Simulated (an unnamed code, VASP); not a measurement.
## SnTe: VASP beside the unnamed code

```
CELL_PARAMETERS angstrom
0.00000 3.12970 3.12970
3.12970 0.00000 3.12970
3.12970 3.12970 0.00000
ATOMIC_POSITIONS crystal
Te 0.50000 0.50000 0.50000
Sn 0.00000 0.00000 0.00000
```

Alike in both runs: task single point; functional r2SCAN; k mesh 7 × 7 × 7; occupations fermi-dirac, width 0.05 eV; no spin polarisation.

```csv
,VASP,unnamed code
version,VASP 6.6.1,unnamed code
potentials or method,"VASP PAW PBE potentials, release 64 (Te, Sn_d)",unnamed-code PAW
plane-wave cutoff (eV),520,500
valence electrons in the cell,20,30
```

|  | VASP | unnamed code | unnamed code less VASP |
| --- | --- | --- | --- |
| pressure (GPa) | 2.6 | 2.6 | -0.01 |

VASP's potentials were made for PBE, not for r2SCAN. The functional is the same, so the differences come from potentials, cutoffs and numerics. VASP's potentials hold 20 valence electrons a cell and the unnamed code's 30, so a difference there can come from the potentials and not from the codes.

Spin-orbit coupling is off throughout.

How long it took:

|  | VASP | unnamed code |
| --- | --- | --- |
| wall time | not given | 4.1 s |
| run on | 1 core | 2 threads |
| processor | Intel Xeon Platinum 8488C (Sapphire Rapids) | Arm Neoverse V1 |
| launch command | `mpirun -np 1 vasp_std > vasp.out` | `dft run input.yaml --threads 2 --pin off --max-ram 5632MiB --backend cpu --events-out ev --progress --plain --runs-dir out` |

Each time is that of a single run on a shared host, so it is rough. A time includes anything else that the run computed. The unnamed code was a development build.
